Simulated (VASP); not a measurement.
# Si29C3 (P1) in VASP: notebook

Si29C3 is run at these levels: PBEsol; tasks: single point.

All numbers are computed with VASP 6.6.1; they aren't measurements. Logs are shortened: lines on timing, memory, paths and dates and some standing lists are left out, and cuts for length are marked.

### Step 1. The cell of the first run

The typed cell holds 64 atoms: a = 10.490 Å, b = 10.490 Å, c = 10.490 Å, α = 90.00°, β = 90.00°, γ = 90.00°.

### Step 2. Single point, PBEsol

INCAR reads:

```
SYSTEM = Si29C3
PREC = Accurate
ENCUT = 520
EDIFF = 1E-6
ISMEAR = -1
SIGMA = 0.05
LREAL = Auto
LASPH = .TRUE.
NELM = 100
ALGO = Normal
ISIF = 2
LWAVE = .FALSE.
LCHARG = .FALSE.
GGA = PS
NELECT = 250.0
ISYM = 0
NBANDS = 166
```

KPOINTS reads:

```
Automatic mesh
0
Gamma
  1 1 1
  0.25 0.25 0.25
```

POSCAR reads:

```
Si29C3
1.0
   10.4897820000      0.0000000000      0.0000000000
    0.0000000000     10.4897820000      0.0000000000
    0.0000000000      0.0000000000     10.4897820000
Si C
58 6
Direct
    0.0062230000      0.0057920000      0.0009730000
    0.0012260000      0.9989560000      0.4923510000
    0.0001960000      0.4970410000      0.4920730000
    0.4963910000      0.9985740000      0.0007340000
    0.5020300000      0.9952900000      0.4958860000
    0.5013420000      0.4994950000      0.9949340000
    0.5078760000      0.5016880000      0.5005550000
    0.1291970000      0.1201170000      0.1245600000
    0.1225000000      0.1272000000      0.6281380000
    0.1304290000      0.6317740000      0.1255160000
    0.1245780000      0.6226030000      0.6262070000
    0.6253600000      0.1268980000      0.6259140000
    0.6207860000      0.6239790000      0.1263510000
    0.6265570000      0.6310250000      0.6218550000
    0.2490570000      0.2531810000      0.0006790000
    0.2455890000      0.7492060000      0.0004130000
    0.2472190000      0.7498050000      0.5022720000
    0.7458180000      0.2432250000      0.9997060000
    0.7547710000      0.2479740000      0.4988690000
    0.7456510000      0.7455910000      0.0049490000
    0.7489880000      0.7557720000      0.4969590000
    0.3763510000      0.3774690000      0.1248870000
    0.3719770000      0.3804690000      0.6246520000
    0.3707240000      0.8737590000      0.1223920000
    0.3765000000      0.8771900000      0.6281290000
    0.8779780000      0.3785330000      0.1236330000
    0.8710670000      0.3779400000      0.6165050000
    0.8729680000      0.8735270000      0.1181780000
    0.8798700000      0.8740790000      0.6269210000
    0.2476550000      0.0020130000      0.2493840000
    0.2533340000      0.9993570000      0.7435630000
    0.2487880000      0.5000890000      0.2518230000
    0.2519770000      0.4999270000      0.7525600000
    0.7517560000      0.9971160000      0.2560790000
    0.7475600000      0.9983600000      0.7475890000
    0.7576870000      0.5017280000      0.2519320000
    0.7539900000      0.5023640000      0.7487650000
    0.3808420000      0.1291570000      0.8818340000
    0.3728940000      0.6201800000      0.3711960000
    0.3688110000      0.6239410000      0.8800300000
    0.8817200000      0.1202130000      0.3784850000
    0.8728100000      0.1274000000      0.8774220000
    0.8775440000      0.6255950000      0.3709610000
    0.8751880000      0.6220690000      0.8783330000
    0.0010570000      0.2455300000      0.2445310000
    0.9988570000      0.7482010000      0.2392370000
    0.9986290000      0.7553310000      0.7445230000
    0.5011040000      0.2462690000      0.2521690000
    0.5122910000      0.2526940000      0.7457660000
    0.4990170000      0.7496550000      0.2489720000
    0.5000200000      0.7498700000      0.7410310000
    0.1231970000      0.3742680000      0.8686560000
    0.1268860000      0.8724310000      0.3779880000
    0.1246440000      0.8780700000      0.8766130000
    0.6207830000      0.3774540000      0.3741770000
    0.6259700000      0.3745610000      0.8761270000
    0.6181960000      0.8803360000      0.3736490000
    0.6281040000      0.8795120000      0.8749250000
    0.9961580000      0.5035350000      0.0014190000
    0.6216880000      0.1304690000      0.1252500000
    0.2431640000      0.2511060000      0.5029380000
    0.3887830000      0.1245170000      0.3665940000
    0.0035190000      0.2503170000      0.7536440000
    0.1253290000      0.3772600000      0.3786420000
```

Potentials or basis: VASP PAW PBE potentials, release 64 (Si, C).

Started as:

```sh
$ cat potpaw_PBE.64/Si/POTCAR potpaw_PBE.64/C/POTCAR > POTCAR
$ mpirun -np 1 vasp_std > vasp.out
```

OUTCAR:

```text
SYSTEM = Si29C3
   PREC = Accurate
   ENCUT = 520
   EDIFF = 1E-6
   ISMEAR = -1
   LREAL = Auto
   LASPH = .TRUE.
   NELM = 100
   ISIF = 2
   GGA = PS
   NELECT = 250.0
   ISYM = 0

 ion  position               nearest neighbor table
   1  0.006  0.006  0.001-   8 2.19  54 2.24  42 2.29  28 2.32
   2  0.001  0.999  0.492-  41 2.15  53 2.22  29 2.31   9 2.34
   3  0.000  0.497  0.492-  64 2.17  43 2.26  27 2.26  11 2.33
   4  0.496  0.999  0.001-  38 2.21  24 2.25  58 2.28  60 2.31
   5  0.502  0.995  0.496-  57 2.14  62 2.26  25 2.28  12 2.33
   6  0.501  0.499  0.995-  56 2.23  40 2.26  13 2.27  22 2.28
[... 52 lines left out ...]
  59  0.996  0.504  0.001-  44 2.20  26 2.21  10 2.34  52 2.36
  60  0.622  0.130  0.125-  18 2.20  48 2.20   4 2.31  34 2.39
  61  0.243  0.251  0.503-   9 2.24  23 2.30
  62  0.389  0.125  0.367-  48 2.11   5 2.26  30 2.31
  63  0.004  0.250  0.754-  52 2.17   9 2.23  42 2.29  27 2.41
  64  0.125  0.377  0.379-   3 2.17  32 2.26  45 2.36

IMPORTANT INFORMATION: All symmetrisations will be switched off!
NOSYMM: (Re-)initialisation of all symmetry stuff for point group C_1.

----------------------------------------------------------------------------------------

                                     Primitive cell

  volume of cell :    1154.2487

  direct lattice vectors                    reciprocal lattice vectors
    10.489782000  0.000000000  0.000000000     0.095330866  0.000000000  0.000000000
     0.000000000 10.489782000  0.000000000     0.000000000  0.095330866  0.000000000
     0.000000000  0.000000000 10.489782000     0.000000000  0.000000000  0.095330866

  length of vectors
    10.489782000 10.489782000 10.489782000     0.095330866  0.095330866  0.095330866

  position of ions in fractional coordinates (direct lattice)
     0.006223000  0.005792000  0.000973000
     0.001226000  0.998956000  0.492351000
     0.000196000  0.497041000  0.492073000
     0.496391000  0.998574000  0.000734000
     0.502030000  0.995290000  0.495886000
     0.501342000  0.499495000  0.994934000
[... 56 lines left out ...]
     0.003519000  0.250317000  0.753644000
     0.125329000  0.377260000  0.378642000

  ion indices of the primitive-cell ions
   primitive index   ion index
                 1           1
                 2           2
                 3           3
                 4           4
                 5           5
                 6           6
[... 56 lines left out ...]
                63          63
                64          64

[... 56 lines left out ...]
   ISIF   =      2    stress and relaxation
   ISYM   =      0    0-nonsym 1-usesym 2-fastsym
   POTIM  = 0.5000    time-step for ionic-motion
   TEBEG  =    0.0;   TEEND  =   0.0 temperature during run
   PSTRESS=    0.0 pullay stress
   NELECT =     250.0000    total number of electrons
   NUPDOWN=      -1.0000    fix difference up-down
   EMIN   =  10.00;   EMAX   =-10.00  energy-range for DOS
   EFERMI =   0.00;   METHOD = LEGACY
   ISMEAR =    -1;   SIGMA  =   0.05  broadening in eV -4-tet -1-fermi 0-gaus
   EFERMI_NEDOS =   21; number of points for ismear=-14 and -15
   IALGO  =     38    algorithm
   IMIX   =      4    mixing-type and parameters
     AMIX     =   0.40;   BMIX     =  1.00
     AMIX_MAG =   1.60;   BMIX_MAG =  1.00
  volume/ion in A,a.u.               =      18.04       121.71
  Fermi-wavevector in a.u.,A,eV,Ry     =   0.983154  1.857892 13.151289  0.966592
  Thomas-Fermi vector in A             =   2.114291
   LORBIT       =      0    0 simple, 1 ext, 2 COOP (PROOUT), +10 PAW based schemes
   GGA     = PS    functional components
   LHFCALC =     F    Hartree Fock is set to
   AEXX    =    0.0000 exact exchange contribution
   IVDW    =     0    specifies the selected vdW correction
   LEPSILON=     F    determine dielectric tensor
   LRPA    =     F    only Hartree local field effects (RPA)
 non-spin polarized calculation
  energy-cutoff  :      520.00
  volume of cell :     1154.25
 maximum number of plane-waves:     31109
 NGX is ok and might be reduce to    80

 number of electron     249.9999999 magnetization

 Free energy of the ion-electron system (eV)
  ---------------------------------------------------
  ext. energy  EPLUGINS =         0.00000000
  ---------------------------------------------------
  free energy    TOTEN  =      -402.04735129 eV

  energy without entropy =     -401.88342784  energy(sigma->0) =     -401.96538956

 E-fermi :   5.4292     XC(G=0):  -9.7539

 val. band max:        5.4113056723   @ k =   0.2500   0.2500   0.2500
 cond. band min:       5.4492166943   @ k =   0.2500  -0.2500   0.2500
 fundamental gap:      0.0379110220
 Fermi energy:         5.4291670124

 k-point     1 :       0.2500    0.2500    0.2500
  band No.  band energies     occupation
      1      -6.2108      2.00000
      2      -5.6713      2.00000
      3      -5.6401      2.00000
      4      -5.5978      2.00000
      5      -5.1306      2.00000
      6      -5.1041      2.00000
[... 549 lines left out ...]
    136       7.6165      0.00000
    137       7.8169      0.00000
 [bands above 137 left out]

------------------------ aborting loop because EDIFF is reached ----------------------------------------

  FORCE on cell =-STRESS in cart. coord.  units (eV):
  Direction    XX          YY          ZZ          XY          YZ          ZX
  --------------------------------------------------------------------------------------
  -------------------------------------------------------------------------------------
  Total      -29.3493155    -27.7797540    -29.0107902    -14.7219008      6.2305297     -2.7677305
  in kB      -40.7388880    -38.5602277    -40.2689914    -20.4350206      8.6484078     -3.8418022
  external PRESSURE =     -39.8560357 kB  Pullay stress =       0.0000000 kB

 VOLUME and BASIS-vectors are now :
 -----------------------------------------------------------------------------
  energy-cutoff  :      520.00
  volume of cell :     1154.25
      direct lattice vectors                 reciprocal lattice vectors
    10.489782000  0.000000000  0.000000000     0.095330866  0.000000000  0.000000000
     0.000000000 10.489782000  0.000000000     0.000000000  0.095330866  0.000000000
     0.000000000  0.000000000 10.489782000     0.000000000  0.000000000  0.095330866

 POSITION                                       TOTAL-FORCE (eV/Angst)
 -----------------------------------------------------------------------------------
      0.06528      0.06076      0.01021        -1.309909     -0.665264     -0.460035
      0.01286     10.47883      5.16465         0.692215     -0.407944      1.837438
      0.00206      5.21385      5.16174         2.542983     -1.673367     -1.167342
      5.20703     10.47482      0.00770         2.363503      1.525782      1.975302
      5.26619     10.44038      5.20174        -2.638871      3.467911     -0.451119
      5.25897      5.23959     10.43664        -0.208406      0.118519      0.617824
[... 56 lines left out ...]
      0.03691      2.62577      7.90556        -0.001415      0.005905     -0.112622
      1.31467      3.95738      3.97187         0.207194     -0.312626     -0.079331
 -----------------------------------------------------------------------------------
    total drift:                                0.026008     -0.004917     -0.009189

  FREE ENERGIE OF THE ION-ELECTRON SYSTEM (eV)
  ---------------------------------------------------
  free  energy   TOTEN  =      -402.0473512852 eV

  energy  without entropy=     -401.8834278388  energy(sigma->0) =     -401.96538956
```

Run time: 17 min. Hardware: 1 thread of Intel Xeon Platinum 8559C (Emerald Rapids), shared host; peak memory 1.2 GiB.

Results:

```yaml
Free_energy: -402.0474 eV
Largest_force: 4.381 eV/Å
```

Forces in eV/Å, atoms in the order of the input:
```
Si  -1.310 -0.665 -0.460
Si   0.692 -0.408  1.837
Si   2.543 -1.673 -1.167
Si   2.364  1.526  1.975
Si  -2.639  3.468 -0.451
Si  -0.208  0.119  0.618
Si  -1.296  0.146  0.072
Si   0.205  1.359  0.068
Si  -0.298  3.437 -0.409
Si  -2.187 -3.322 -1.338
Si  -0.335 -0.271 -0.135
Si   0.342 -0.858 -1.227
Si   0.333 -0.725  0.311
Si   0.737 -0.609  0.316
Si  -0.138  0.059 -0.070
Si   0.498  0.793 -0.758
Si   0.948 -0.443 -0.027
Si  -1.810 -0.745  2.818
Si  -0.812 -0.238 -0.622
Si   0.072  0.257 -0.976
Si   0.566 -0.025 -0.378
Si   0.004 -0.280  0.209
Si  -0.801 -2.479 -1.937
Si   0.235  0.076  0.587
Si  -0.108 -0.302 -1.340
Si   1.651  1.260 -2.244
Si   2.125 -1.353  2.341
Si   0.077  0.937  0.237
Si  -1.075  1.061 -1.148
Si   2.664  0.996  2.471
Si  -0.243  1.002  1.536
Si  -2.172 -2.480  1.360
Si  -0.614  0.248 -0.289
Si  -1.209  1.799 -2.435
Si   0.975  0.486 -0.049
Si  -1.419 -0.472 -0.521
Si  -0.505 -0.226 -0.104
Si  -0.505  0.369 -1.488
Si   0.448  0.818  1.141
Si   1.107  0.656 -0.774
Si  -0.991  1.287 -1.193
Si   2.246  1.000 -2.429
Si   0.123  0.975  0.602
Si   2.361 -1.077  1.768
Si   1.492  1.916  1.983
Si  -0.076  0.851  1.235
Si   0.731 -1.394  1.611
Si  -0.342 -3.440 -0.467
Si  -2.163  0.254  0.349
Si  -0.499  0.170  0.113
Si  -0.160 -0.064  2.053
Si  -3.784 -0.510  0.417
Si  -0.153 -0.226 -1.217
Si   0.149 -0.064 -0.786
Si   1.381 -0.597 -0.285
Si   0.769  0.407 -0.193
Si   0.938 -1.352 -0.826
Si  -0.664 -1.080  0.244
C   -0.044 -0.189 -0.291
C    0.121 -0.204  0.035
C   -0.150  0.853 -0.073
C   -0.393 -0.506 -0.015
C   -0.001  0.006 -0.113
C    0.207 -0.313 -0.079
```

Levels at points of the mesh, in eV from the Fermi level:
```tsv
k point	band 121	band 122	band 123	band 124	band 125	band 126	band 127	band 128	band 129	band 130
(0.25, 0.25, 0.25)	-0.41	-0.39	-0.35	-0.10	-0.07	-0.02	0.39	0.47	1.30	1.41
```

Caveat: the cell carries a net charge on a neutralising background, which shifts energy and pressure; the cell is charged against a uniform background, so pressure and absolute levels hang on convention; the PAW data sets were made with another functional, which shifts forces and pressure a little.

### Step 3. Single point, PBEsol

INCAR reads:

```
SYSTEM = Si29C3
PREC = Accurate ; ENCUT = 520
EDIFF = 1E-6 ; ISMEAR = -1
SIGMA = 0.05 ; LREAL = Auto
LASPH = .True. ; NELM = 80
ALGO = Normal ; ISIF = 2
LWAVE = .False. ; LCHARG = .True.
GGA = PS ; LELF = .True.
LVHAR = .True. ; NELECT = 255.0
ISYM = 0 ; NBANDS = 166
```

KPOINTS is that of step 2.

POSCAR is that of step 2.

Potentials or basis: VASP PAW PBE potentials, release 64 (Si, C).

Started as:

```sh
$ cat potpaw_PBE.64/Si/POTCAR potpaw_PBE.64/C/POTCAR > POTCAR
$ mpirun -np 1 vasp_std > vasp.out
```

OUTCAR:

```text
SYSTEM = Si29C3
   PREC = Accurate
   ENCUT = 520
   EDIFF = 1E-6
   ISMEAR = -1
   LREAL = Auto
   LASPH = .True.
   NELM = 80
   ISIF = 2
   GGA = PS
   NELECT = 255.0
   ISYM = 0

 ion  position               nearest neighbor table
   1  0.006  0.006  0.001-   8 2.19  54 2.24  42 2.29  28 2.32
   2  0.001  0.999  0.492-  41 2.15  53 2.22  29 2.31   9 2.34
[... 892 lines left out ...]
  -------------------------------------------------------------------------------------
  Total       21.7547176     22.7465718     21.3173496    -14.4156109      6.0680317     -2.7896077
  in kB       30.1970587     31.5738213     29.5899616    -20.0098690      8.4228494     -3.8721692
  external PRESSURE =      30.4536139 kB  Pullay stress =       0.0000000 kB

 VOLUME and BASIS-vectors are now :
 -----------------------------------------------------------------------------
  energy-cutoff  :      520.00
  volume of cell :     1154.25
      direct lattice vectors                 reciprocal lattice vectors
    10.489782000  0.000000000  0.000000000     0.095330866  0.000000000  0.000000000
     0.000000000 10.489782000  0.000000000     0.000000000  0.095330866  0.000000000
     0.000000000  0.000000000 10.489782000     0.000000000  0.000000000  0.095330866

 POSITION                                       TOTAL-FORCE (eV/Angst)
 -----------------------------------------------------------------------------------
      0.06528      0.06076      0.01021        -1.363435     -0.669486     -0.508580
      0.01286     10.47883      5.16465         0.766988     -0.401555      1.984497
      0.00206      5.21385      5.16174         2.521687     -1.651910     -1.031591
      5.20703     10.47482      0.00770         2.319399      1.552223      1.817638
      5.26619     10.44038      5.20174        -2.592644      3.453411     -0.317144
      5.25897      5.23959     10.43664        -0.272591      0.125608      0.604316
[... 56 lines left out ...]
      0.03691      2.62577      7.90556        -0.040840      0.121376     -0.216487
      1.31467      3.95738      3.97187         0.059146     -0.304353     -0.212332
 -----------------------------------------------------------------------------------
    total drift:                                0.026646     -0.005129     -0.009600

  FREE ENERGIE OF THE ION-ELECTRON SYSTEM (eV)
  ---------------------------------------------------
  free  energy   TOTEN  =      -373.4687976984 eV

  energy  without entropy=     -373.3686513099  energy(sigma->0) =     -373.41872450
```

OSZICAR:

```text
N       E                     dE             d eps       ncg     rms          rms(c)
DAV:   1     0.685318544507E+03    0.68532E+03   -0.10018E+05  1328   0.129E+03
DAV:   2    -0.301119987469E+03   -0.98644E+03   -0.93134E+03  1584   0.192E+02
DAV:   3    -0.380238927951E+03   -0.79119E+02   -0.77285E+02  1648   0.472E+01
DAV:   4    -0.383034987795E+03   -0.27961E+01   -0.27750E+01  1672   0.995E+00
DAV:   5    -0.383123601737E+03   -0.88614E-01   -0.88455E-01  1656   0.177E+00    0.308E+01
DAV:   6    -0.375881452641E+03    0.72421E+01   -0.13592E+01  1968   0.658E+00    0.187E+01
DAV:   7    -0.373608231956E+03    0.22732E+01   -0.56145E+00  1664   0.541E+00    0.557E+00
DAV:   8    -0.373496979246E+03    0.11125E+00   -0.19846E+00  1664   0.291E+00    0.133E+00
DAV:   9    -0.373467676348E+03    0.29303E-01   -0.24212E-01  1632   0.124E+00    0.829E-01
DAV:  10    -0.373471197406E+03   -0.35211E-02   -0.16689E-01  1864   0.777E-01    0.596E-01
DAV:  11    -0.373468153631E+03    0.30438E-02   -0.33870E-02  1800   0.374E-01    0.321E-01
DAV:  12    -0.373468690545E+03   -0.53691E-03   -0.77104E-03  1600   0.183E-01    0.159E-01
DAV:  13    -0.373468753113E+03   -0.62568E-04   -0.11464E-03  1592   0.761E-02    0.800E-02
DAV:  14    -0.373468799336E+03   -0.46223E-04   -0.19468E-04  1552   0.339E-02    0.251E-02
DAV:  15    -0.373468796736E+03    0.26000E-05   -0.13025E-04  1864   0.229E-02    0.112E-02
DAV:  16    -0.373468797785E+03   -0.10483E-05   -0.22262E-05  1704   0.105E-02    0.881E-03
DAV:  17    -0.373468797698E+03    0.86176E-07   -0.54741E-06  1416   0.465E-03
   1 F= -.37346880E+03 E0= -.37341872E+03  d E =-.100146E+00
```

Run time: 17 min. Hardware: 1 thread of Intel Xeon Platinum 8559C (Emerald Rapids), shared host; peak memory 1.2 GiB.

What came out:

* Free energy: -373.4688 eV
* Largest force: 4.330 eV/Å

Forces on the atoms (eV/Å):
```
Si  -1.363 -0.669 -0.509
Si   0.767 -0.402  1.984
Si   2.522 -1.652 -1.032
Si   2.319  1.552  1.818
Si  -2.593  3.453 -0.317
Si  -0.273  0.126  0.604
Si  -1.474  0.145  0.075
Si   0.179  1.480  0.143
Si  -0.328  3.290 -0.504
Si  -2.260 -3.291 -1.210
Si  -0.354 -0.172 -0.221
Si   0.428 -0.866 -1.308
Si   0.406 -0.638  0.395
Si   0.762 -0.606  0.213
Si  -0.177  0.021 -0.170
Si   0.515  0.745 -0.803
Si   1.011 -0.508  0.039
Si  -1.672 -0.509  2.748
Si  -0.886 -0.231 -0.588
Si   0.126  0.157 -1.131
Si   0.600 -0.090 -0.250
Si   0.002 -0.379  0.358
Si  -0.645 -2.503 -1.923
Si   0.271  0.162  0.701
Si  -0.180 -0.300 -1.539
Si   1.474  1.146 -2.148
Si   2.188 -1.386  2.294
Si   0.053  0.965  0.365
Si  -1.192  1.157 -1.246
Si   2.694  0.856  2.360
Si  -0.173  1.081  1.689
Si  -2.080 -2.429  1.279
Si  -0.706  0.157 -0.274
Si  -1.191  1.827 -2.502
Si   1.069  0.505  0.001
Si  -1.433 -0.493 -0.618
Si  -0.500 -0.235  0.004
Si  -0.438  0.342 -1.590
Si   0.508  0.895  1.190
Si   1.163  0.676 -0.826
Si  -1.068  1.330 -1.229
Si   2.199  0.867 -2.369
Si   0.098  0.953  0.574
Si   2.224 -0.875  1.691
Si   1.540  1.885  1.975
Si   0.003  0.840  1.207
Si   0.750 -1.545  1.755
Si  -0.344 -3.197 -0.612
Si  -2.366  0.248  0.468
Si  -0.593  0.077  0.022
Si  -0.166 -0.054  2.167
Si  -3.689 -0.474  0.563
Si  -0.189 -0.111 -1.232
Si   0.121 -0.045 -0.894
Si   1.483 -0.742 -0.223
Si   0.843  0.338 -0.298
Si   0.969 -1.306 -0.827
Si  -0.728 -1.070  0.267
C    0.139 -0.290 -0.433
C    0.099 -0.362  0.229
C   -0.021  0.885  0.064
C   -0.460 -0.549  0.010
C   -0.041  0.121 -0.216
C    0.059 -0.304 -0.212
```

Levels at points of the mesh, in eV from the Fermi level:
```
           k point  band 126  band 127  band 128  band 129  band 130  band 131
(0.25, 0.25, 0.25)     -0.54     -0.12     -0.04      0.73      0.81      0.90
```

Caveat: the cell carries a net charge on a neutralising background, which shifts energy and pressure; the cell is charged against a uniform background, so pressure and absolute levels hang on convention; the PAW data sets were made with another functional, which shifts forces and pressure a little; an odd number of electrons without spin polarisation forces a metal; a magnetic or distorted state may lie lower.

(Continued in part 2 of 2.)
